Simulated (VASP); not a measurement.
A run of VASP 6.6.1:

Contents of INCAR:

```
PREC     = Accurate       # precision mode
ENCUT    = 500            # plane-wave cutoff, eV
EDIFF    = 1E-6           # SCF threshold, eV
ISMEAR   = 0              # smearing method
SIGMA    = 0.2            # smearing width, eV
LREAL    = F              # projectors in reciprocal space
LASPH    = T              # aspherical terms in the spheres
NELM     = 120            # most SCF steps
ALGO     = Normal         # electronic algorithm
ISIF     = 2              # what is computed and relaxed
LWAVE    = F              # write WAVECAR
LCHARG   = F              # write CHGCAR
GGA      = PE             # functional
NBANDS   = 40             # bands
GGA_COMPAT= F
```

The input KPOINTS:

```
regular mesh
0
Gamma
  4 4 3
```

POSCAR

```
Zn2Cl
1.0
    5.4223862135      0.0000000000      0.0000000000
   -2.7111931068      4.6959242100      0.0000000000
    0.0000000000      0.0000000000      5.2317259647
Zn Cl
4 2
Direct
    0.3333333333      0.6666666667      0.2500000000
    0.6666666667      0.3333333333      0.7500000000
    0.0000000000      0.0000000000      0.2500000000
    0.0000000000      0.0000000000      0.7500000000
    0.3333333333      0.6666666667      0.7500000000
    0.6666666667      0.3333333333      0.2500000000
```

Potentials or basis: VASP PAW PBE potentials, release 64 (Zn, Cl).

Launch:

```sh
$ cat potpaw_PBE.64/Zn/POTCAR potpaw_PBE.64/Cl/POTCAR > POTCAR
$ mpirun -np 1 vasp_std > vasp.out
```

Hardware: 1 thread of Intel Xeon 8481C (shared host).

Question: How long does it take, and how much memory?

Answer: It took 76 s on 1 thread of Intel Xeon 8481C, on a shared host, peak memory 0.25 GiB. Counts: scf iterations 14, k points 8.
